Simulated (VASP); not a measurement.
Runs of VASP 6.6.1 on Cr. The structure is that of space group P6/mmm (No. 191), or close to it. The cells are those of the table. This isn't the form of Cr at room conditions, which is bcc.

```tsv
cell	k mesh	gap on the mesh (eV)	pressure (GPa)
a = 4.290, b = 4.290, c = 2.306 Å, angles 90.0, 90.0, 120.0°, 3 atoms	10 × 10 × 15	none	0.0
a = 4.402, b = 4.402, c = 2.366 Å, angles 90.0, 90.0, 120.0°, 3 atoms	10 × 10 × 15	none	-14.0
a = 4.111, b = 4.111, c = 2.210 Å, angles 90.0, 90.0, 120.0°, 3 atoms	10 × 10 × 15	none	36.1
a = 4.232, b = 4.232, c = 2.275 Å, angles 90.0, 90.0, 120.0°, 3 atoms	10 × 10 × 15	none	(a)
a = 4.456, b = 4.456, c = 2.395 Å, angles 90.0, 90.0, 120.0°, 3 atoms	10 × 10 × 15	none	-19.0
a = 4.173, b = 4.173, c = 2.243 Å, angles 90.0, 90.0, 120.0°, 3 atoms	10 × 10 × 15	none	(b)
a = 4.290, b = 4.290, c = 2.306 Å, angles 90.0, 90.0, 120.0°, 3 atoms	9 × 9 × 13	none	-0.1
a = 4.290, b = 4.290, c = 2.306 Å, angles 90.0, 90.0, 120.0°, 3 atoms	11 × 11 × 18	none	0.0
```

Alike in all rows: task single point; level BLYP; potentials or basis VASP PAW PBE potentials, release 64 (Cr_pv); no spin polarisation; cutoff (eV) 520; smearing fermi-dirac 0.1 eV.

Q: Fill in the values left out.

A: (a) 9.6; (b) 21.4.

Caveats: the PAW data sets were made with another functional, which shifts forces and pressure a little; the run has no spin polarisation; the cell stands under pressure (at least some runs); the cell stands under tension (at least some runs).

A gap of «none» marks levels without a gap at the run's occupations.

Timing: 8 timed runs behind this (BLYP single point; inputs of 3 atoms) took 50 to 72 s of wall time each (median 64 s), on one MPI rank of Intel Xeon 6975P-C (Granite Rapids). Launch command: `mpirun -np 1 vasp_std > vasp.out`. The hosts were shared with other jobs, which can slow a run.
